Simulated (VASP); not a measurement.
# Rh in VASP: notebook

The runs below take Rh through single point, with PBE.

All numbers are computed with VASP 6.6.1; they aren't measurements. Logs are shortened: lines on timing, memory, paths and dates and some standing lists are left out, and cuts for length are marked.

### 1 The cell of the first run

The cell holds a sheet with vacuum, 1 atom: a = 2.430 Å, b = 2.430 Å, c = 23.800 Å, α = 90.00°, β = 90.00°, γ = 93.94°.

The cell was generated, and may not be a known phase.

### 2 Single point, PBE, collinear spin, ferromagnetic start

INCAR

```
  ALGO = Normal
  DIPOL = 0.5 0.5 0.294
  EDIFF = 1E-6
  ENCUT = 520
  GGA = PE
  IDIPOL = 3
  ISIF = 2
  ISMEAR = 0
  ISPIN = 2
  LASPH = T
  LCHARG = F
  LDIPOL = T
  LMAXMIX = 4
  LORBIT = 11
  LREAL = F
  LWAVE = F
  MAGMOM = 0.41
  NBANDS = 18
  NELM = 150
  PREC = Accurate
  SIGMA = 0.1
```

KPOINTS

```
k-points
0
Gamma
  22 22 1
```

POSCAR

```
Rh
1.0
    2.4265330549      0.1231033714      0.0000000000
   -0.2893504659      2.4123626208      0.0000000000
    0.0000000000      0.0000000000     23.8000000000
Rh
1
Direct
    0.5000000000      0.5000000000      0.2941176471
```

Potentials or basis: VASP PAW PBE potentials, release 64 (Rh_pv).

Started as:

```console
$ cat potpaw_PBE.64/Rh_pv/POTCAR > POTCAR
$ mpirun -np 1 vasp_std > vasp.out
```

OUTCAR:

```text
EDIFF = 1E-6
   ENCUT = 520
   GGA = PE
   ISIF = 2
   ISMEAR = 0
   ISPIN = 2
   LASPH = T
   LORBIT = 11
   LREAL = F
   NELM = 150
   PREC = Accurate

 ion  position               nearest neighbor table
   1  0.500  0.500  0.294-

  LATTYP: Found a base centered orthorhombic cell.
 ALAT       =     3.3160424027
 B/A-ratio  =     1.0711575423
 C/A-ratio  =     7.1772302974

  Lattice vectors:

 A1 = (   2.4265330549,   0.1231033714,   0.0000000000)
 A2 = (  -0.2893504659,   2.4123626208,   0.0000000000)
 A3 = (   0.0000000000,   0.0000000000,  23.8000000000)

Analysis of symmetry for initial positions (statically):
=====================================================================
 Subroutine PRICEL returns:
 Original cell was already a primitive cell.

 Routine SETGRP: Setting up the symmetry group for a
 base centered orthorhombic supercell.

 Subroutine GETGRP returns: Found  8 space group operations
 (whereof  4 operations were pure point group operations)
 out of a pool of  8 trial point group operations.

The static configuration has the point symmetry C_2v.
 The point group associated with its full space group is D_2h.

Analysis of symmetry for dynamics (positions and initial velocities):
=====================================================================
 Subroutine PRICEL returns:
 Original cell was already a primitive cell.

 Routine SETGRP: Setting up the symmetry group for a
 base centered orthorhombic supercell.

 Subroutine GETGRP returns: Found  8 space group operations
 (whereof  4 operations were pure point group operations)
 out of a pool of  8 trial point group operations.

The dynamic configuration has the point symmetry C_2v.
 The point group associated with its full space group is D_2h.

Analysis of structural, dynamic, and magnetic symmetry:
=====================================================================
 Subroutine PRICEL returns:
 Original cell was already a primitive cell.

 Routine SETGRP: Setting up the symmetry group for a
 base centered orthorhombic supercell.

 Subroutine GETGRP returns: Found  8 space group operations
 (whereof  4 operations were pure point group operations)
 out of a pool of  8 trial point group operations.

The overall configuration has the point symmetry C_2v.
 The point group associated with its full space group is D_2h.

 Subroutine INISYM returns: Found  8 space group operations
 (whereof  4 operations are pure point group operations),
 and found     1 'primitive' translations

----------------------------------------------------------------------------------------

                                     Primitive cell

  volume of cell :     140.1653

  direct lattice vectors                    reciprocal lattice vectors
     2.426533055  0.123103371  0.000000000     0.409618050  0.049131574  0.000000000
    -0.289350466  2.412362621  0.000000000    -0.020902895  0.412024183  0.000000000
     0.000000000  0.000000000 23.800000000     0.000000000  0.000000000  0.042016807

  length of vectors
     2.429653701  2.429653701 23.800000000     0.412554067  0.412554067  0.042016807

  position of ions in fractional coordinates (direct lattice)
     0.500000000  0.500000000  0.294117647

  ion indices of the primitive-cell ions
   primitive index   ion index
                 1           1

----------------------------------------------------------------------------------------

 KPOINTS: k-points

Automatic generation of k-mesh.
 Grid dimensions read from file:
 generate k-points for:   22   22    1

 Generating k-lattice:

  Cartesian coordinates                     Fractional coordinates (reciprocal lattice)
     0.018619002  0.002233253  0.000000000     0.045454545  0.000000000  0.000000000
    -0.000950132  0.018728372  0.000000000     0.000000000  0.045454545  0.000000000
     0.000000000  0.000000000  0.042016807     0.000000000  0.000000000  1.000000000

  Length of vectors
     0.018752458  0.018752458  0.042016807

  Shift w.r.t. Gamma in fractional coordinates (k-lattice)
     0.000000000  0.000000000  0.000000000

 Subroutine IBZKPT returns following result:
 ===========================================

 Found    133 irreducible k-points:

 Following reciprocal coordinates:
            Coordinates               Weight
  0.000000  0.000000  0.000000      1.000000
  0.045455  0.000000  0.000000      4.000000
  0.090909  0.000000  0.000000      4.000000
  0.136364 -0.000000  0.000000      4.000000
  0.181818 -0.000000  0.000000      4.000000
  0.227273 -0.000000  0.000000      4.000000
[... 16 lines left out ...]
  0.500000  0.045455  0.000000      4.000000
 -0.454545  0.045455  0.000000      4.000000
 [... further k-points ...]
   k-points           NKPTS =    133   k-points in BZ     NKDIM =    133   number of bands    NBANDS=     18
   number of dos      NEDOS =    301   number of ions     NIONS =      1
   total plane-waves  NPLWV =  58320
   dimension x,y,z NGX =    18 NGY =   18 NGZ =  180
   dimension x,y,z NGXF=    36 NGYF=   36 NGZF=  360
   ions per type =               1
   NGX,Y,Z   is equivalent  to a cutoff of  12.32, 12.32, 12.57 a.u.
   NGXF,Y,Z  is equivalent  to a cutoff of  24.63, 24.63, 25.15 a.u.
 SYSTEM =  unknown system
   PREC   = accura    normal or accurate (medium, high low for compatibility)
   ISTART =      0    job   : 0-new  1-cont  2-samecut
   ICHARG =      2    charge: 1-file 2-atom 10-const
   ISPIN  =      2    spin polarized calculation?
   LNONCOLLINEAR =      F non collinear calculations
   LSORBIT =      F    spin-orbit coupling
   LASPH  =      T    aspherical Exc in radial PAW
   ENCUT  =  520.0 eV  38.22 Ry    6.18 a.u.   4.52  4.52 44.25*2*pi/ulx,y,z
   NELM   =    150;   NELMIN=  2; NELMDL= -5     # of ELM steps
   EDIFF  = 0.1E-05   stopping-criterion for ELM
   LREAL  =      F    real-space projection
   EDIFFG = 0.1E-04   stopping-criterion for IOM
   NSW    =      0    number of steps for IOM
   IBRION =     -1    ionic relax: 0-MD 1-quasi-New 2-CG
   NFREE  =      0    steps in history (QN), initial steepest desc. (CG)
   ISIF   =      2    stress and relaxation
   ISYM   =      2    0-nonsym 1-usesym 2-fastsym
   POTIM  = 0.5000    time-step for ionic-motion
   TEBEG  =    0.0;   TEEND  =   0.0 temperature during run
   PSTRESS=    0.0 pullay stress
   NELECT =      15.0000    total number of electrons
   NUPDOWN=      -1.0000    fix difference up-down
   EMIN   =  10.00;   EMAX   =-10.00  energy-range for DOS
   EFERMI =   0.00;   METHOD = LEGACY
   ISMEAR =     0;   SIGMA  =   0.10  broadening in eV -4-tet -1-fermi 0-gaus
   EFERMI_NEDOS =   21; number of points for ismear=-14 and -15
   IALGO  =     38    algorithm
   IMIX   =      4    mixing-type and parameters
     AMIX     =   0.40;   BMIX     =  1.00
     AMIX_MAG =   1.60;   BMIX_MAG =  1.00
  volume/ion in A,a.u.               =     140.17       945.88
  Fermi-wavevector in a.u.,A,eV,Ry     =   0.777246  1.468782  8.219431  0.604111
  Thomas-Fermi vector in A             =   1.879893
   LORBIT       =     11    0 simple, 1 ext, 2 COOP (PROOUT), +10 PAW based schemes
   GGA     = PE    functional components
   LHFCALC =     F    Hartree Fock is set to
   AEXX    =    0.0000 exact exchange contribution
   IVDW    =     0    specifies the selected vdW correction
   LEPSILON=     F    determine dielectric tensor
   LRPA    =     F    only Hartree local field effects (RPA)
 spin polarized calculation
 Gauss-broadening in eV      SIGMA  =   0.10
  energy-cutoff  :      520.00
  volume of cell :      140.17
 maximum number of plane-waves:      3845
   NGX =  9   NGY =  9   NGZ = 89

 dipolmoment           0.000000      0.000000      0.000075 electrons x Angstroem

 number of electron      15.0000000 magnetization      -0.0000001

 number of electron      15.0000000 magnetization       0.0000162

 dipolmoment           0.000000      0.000000     -0.000002 electrons x Angstroem

 Free energy of the ion-electron system (eV)
  ---------------------------------------------------
  ext. energy  EPLUGINS =         0.00000000
  ---------------------------------------------------
  free energy    TOTEN  =        -5.41497858 eV

  energy without entropy =       -5.40301270  energy(sigma->0) =       -5.40899564

 E-fermi :  -3.8759     XC(G=0):  -2.1384

 val. band max:       -3.8758932152   @ k =  -0.0455   0.0455   0.0000
 cond. band min:      -3.8619768188   @ k =   0.5000   0.2273   0.0000
 fundamental gap:      0.0139163964
 Fermi energy:        -3.8758693961

 spin component 1

 k-point     1 :       0.0000    0.0000    0.0000
  band No.  band energies     occupation
      1     -49.7891      1.00000
      2     -49.7845      1.00000
      3     -49.7758      1.00000
      4      -9.4256      1.00000
      5      -9.2629      1.00000
      6      -5.9200      1.00000
[... 10 lines left out ...]
     17       4.9479      0.00000
     18       6.7066      0.00000

 k-point     2 :       0.0455    0.0000    0.0000
  band No.  band energies     occupation
      1     -49.8026      1.00000
      2     -49.7868      1.00000
      3     -49.7778      1.00000
      4      -9.3621      1.00000
      5      -9.1980      1.00000
      6      -5.8915      1.00000
[... 10 lines left out ...]
     17       4.9979      0.00000
     18       6.7662      0.00000

 k-point     3 :       0.0909    0.0000    0.0000
  band No.  band energies     occupation
      1     -49.8655      1.00000
      2     -49.7800      1.00000
      3     -49.7732      1.00000
      4      -9.2640      1.00000
      5      -8.9166      1.00000
      6      -5.8068      1.00000
[... 412 lines left out ...]
 k-point    23 :       0.5000    0.0455    0.0000
  band No.  band energies     occupation
      1     -50.8064      1.00000
      2     -49.7131      1.00000
      3     -49.6716      1.00000
      4      -8.2085      1.00000
      5      -7.5995      1.00000
      6      -5.1792      1.00000
[... 10 lines left out ...]
     17       8.4580      0.00000
     18       8.5531      0.00000

 k-point    24 :      -0.4545    0.0455    0.0000
  band No.  band energies     occupation
      1     -50.7861      1.00000
      2     -49.7144      1.00000
      3     -49.6740      1.00000
      4      -8.2186      1.00000
      5      -7.5466      1.00000
      6      -5.1928      1.00000
[... 10 lines left out ...]
     17       8.3425      0.00000
     18       9.0682      0.00000

 [... further k-points ...]

 spin component 2

 k-point     1 :       0.0000    0.0000    0.0000
  band No.  band energies     occupation
      1     -49.7891      1.00000
      2     -49.7845      1.00000
      3     -49.7758      1.00000
      4      -9.4256      1.00000
      5      -9.2629      1.00000
      6      -5.9200      1.00000
[... 10 lines left out ...]
     17       4.9530      0.00000
     18       6.7111      0.00000

 k-point     2 :       0.0455    0.0000    0.0000
  band No.  band energies     occupation
      1     -49.8026      1.00000
      2     -49.7868      1.00000
      3     -49.7778      1.00000
      4      -9.3621      1.00000
      5      -9.1980      1.00000
      6      -5.8915      1.00000
[... 10 lines left out ...]
     17       5.0029      0.00000
     18       6.7708      0.00000

 k-point     3 :       0.0909    0.0000    0.0000
  band No.  band energies     occupation
      1     -49.8655      1.00000
      2     -49.7800      1.00000
      3     -49.7732      1.00000
      4      -9.2640      1.00000
      5      -8.9166      1.00000
      6      -5.8068      1.00000
[... 412 lines left out ...]
 k-point    23 :       0.5000    0.0455    0.0000
  band No.  band energies     occupation
      1     -50.8064      1.00000
      2     -49.7131      1.00000
      3     -49.6716      1.00000
      4      -8.2085      1.00000
      5      -7.5995      1.00000
      6      -5.1792      1.00000
[... 10 lines left out ...]
     17       8.4878      0.00000
     18       8.5376      0.00000

 k-point    24 :      -0.4545    0.0455    0.0000
  band No.  band energies     occupation
      1     -50.7861      1.00000
      2     -49.7144      1.00000
      3     -49.6740      1.00000
      4      -8.2186      1.00000
      5      -7.5465      1.00000
      6      -5.1928      1.00000
[... 10 lines left out ...]
     17       8.3453      0.00000
     18       9.0660      0.00000

 [... further k-points ...]

------------------------ aborting loop because EDIFF is reached ----------------------------------------

 vacuum level on the upper side and lower side of the slab       (xc-potential included)        -0.137        -0.134

  FORCE on cell =-STRESS in cart. coord.  units (eV):
  Direction    XX          YY          ZZ          XY          YZ          ZX
  --------------------------------------------------------------------------------------
  -------------------------------------------------------------------------------------
  Total        0.0058011      0.0046302     -0.0083929     -0.0034095      0.0000000      0.0000000
  in kB        0.0663106      0.0529258     -0.0959357     -0.0389723      0.0000000      0.0000000
  external PRESSURE =       0.0077669 kB  Pullay stress =       0.0000000 kB

 VOLUME and BASIS-vectors are now :
 -----------------------------------------------------------------------------
  energy-cutoff  :      520.00
  volume of cell :      140.17
      direct lattice vectors                 reciprocal lattice vectors
     2.426533055  0.123103371  0.000000000     0.409618050  0.049131574  0.000000000
    -0.289350466  2.412362621  0.000000000    -0.020902895  0.412024183  0.000000000
     0.000000000  0.000000000 23.800000000     0.000000000  0.000000000  0.042016807

 POSITION                                       TOTAL-FORCE (eV/Angst)
 -----------------------------------------------------------------------------------
      1.06859      1.26773      7.00000         0.000000      0.000000      0.000000
 -----------------------------------------------------------------------------------
    total drift:                                0.000000      0.000000      0.000013

  FREE ENERGIE OF THE ION-ELECTRON SYSTEM (eV)
  ---------------------------------------------------
  free  energy   TOTEN  =        -5.4149785833 eV

  energy  without entropy=       -5.4030126986  energy(sigma->0) =       -5.40899564

 vacuum level on the upper side and lower side of the slab         1.605         1.597

 total charge

# of ion       s       p       d       tot
------------------------------------------
    1        0.421   6.163   7.180  13.765

 magnetization (x)

# of ion       s       p       d       tot
------------------------------------------
    1        0.000   0.000   0.000   0.000
```

Wall time 6.3 min (1 thread of Intel Xeon 6975P-C (Granite Rapids), shared host); peak memory 0.61 GiB.

What came out:

```yaml
Free_energy: -5.4150 eV
Net_moment: 0.00 μB per cell
Valence_electrons_inside_the_program's_atomic_spheres: Rh 13.77
```

Levels at points of the mesh, in eV from the Fermi level:
Spin up:
| k point | band 5 | band 6 | band 7 | band 8 | band 9 | band 10 | band 11 | band 12 |
| --- | --- | --- | --- | --- | --- | --- | --- | --- |
| (0.00, 0.00, 0.00) | -5.39 | -2.04 | 0.23 | 0.36 | 1.19 | 1.42 | 5.31 | 5.69 |
| (0.50, 0.00, 0.00) | -3.74 | -1.10 | -0.40 | 0.65 | 2.56 | 7.71 | 7.96 | 10.42 |
| (0.50, 0.50, 0.00) | -2.90 | -2.45 | 0.18 | 3.11 | 8.42 | 10.27 | 12.68 | 14.20 |
Spin down:
| k point | band 6 | band 7 | band 8 | band 9 | band 10 | band 11 |
| --- | --- | --- | --- | --- | --- | --- |
| (0.00, 0.00, 0.00) | -2.04 | 0.23 | 0.36 | 1.19 | 1.42 | 5.31 |
| (0.50, 0.00, 0.00) | -1.10 | -0.40 | 0.65 | 2.56 | 7.71 | 7.96 |
| (0.50, 0.50, 0.00) | -2.45 | 0.18 | 3.11 | 8.42 | 10.27 | 12.68 |

### 3 Single point, PBE, collinear spin, ferromagnetic start

INCAR

```
SYSTEM = Rh
  PREC = Accurate
  ENCUT = 520
  EDIFF = 1E-7
  ISMEAR = 0
  SIGMA = 0.1
  LREAL = .FALSE.
  LASPH = .TRUE.
  NELM = 150
  ALGO = Normal
  ISIF = 2
  LWAVE = .FALSE.
  LCHARG = .FALSE.
  ISPIN = 2
  MAGMOM = 0.41
  LORBIT = 11
  LMAXMIX = 4
  LDIPOL = .TRUE.
  IDIPOL = 3
  DIPOL = 0.5 0.5 0.294
  GGA = PE
  NBANDS = 18
```

KPOINTS

```
regular mesh
0
G
  22 22 1
  0 0 0
```

POSCAR

```
Rh
1.0
    2.4272611681      0.1188159058      0.0000000000
   -0.2936993101      2.4123545993      0.0000000000
    0.0000000000      0.0000000000     23.8000000000
Rh
1
Direct
    0.5000000000      0.5000000000      0.2941176471
```

Potentials or basis: VASP PAW PBE potentials, release 64 (Rh_pv).

Started as:

```console
$ cat potpaw_PBE.64/Rh_pv/POTCAR > POTCAR
$ mpirun -np 1 vasp_std > vasp.out
```

Wall time 7.1 min (1 thread of Intel Xeon 6975P-C (Granite Rapids), shared host); peak memory 0.61 GiB.

The run converged. Its results:

```yaml
Free_energy: -5.4150 eV
Net_moment: 0.00 μB per cell
Valence_electrons_inside_the_program's_atomic_spheres: Rh 13.76
```

Levels at points of the mesh, in eV from the Fermi level:
Spin up:
| k point | band 6 | band 7 | band 8 | band 9 | band 10 | band 11 |
| --- | --- | --- | --- | --- | --- | --- |
| (0.00, 0.00, 0.00) | -2.04 | 0.23 | 0.37 | 1.18 | 1.42 | 5.32 |
| (0.50, 0.00, 0.00) | -1.09 | -0.39 | 0.65 | 2.56 | 7.71 | 7.96 |
| (0.50, 0.50, 0.00) | -2.44 | 0.18 | 3.10 | 8.37 | 10.32 | 12.66 |
Spin down:
```tsv
k point	band 4	band 5	band 6	band 7	band 8	band 9	band 10	band 11	band 12	band 13
(0.00, 0.00, 0.00)	-5.55	-5.38	-2.04	0.23	0.37	1.18	1.42	5.32	5.69	5.86
(0.50, 0.00, 0.00)	-4.44	-3.74	-1.09	-0.39	0.65	2.56	7.71	7.96	10.43	11.12
(0.50, 0.50, 0.00)	-5.78	-2.90	-2.44	0.18	3.10	8.37	10.32	12.66	14.15	14.63
```

(Continued in part 2 of 2.)
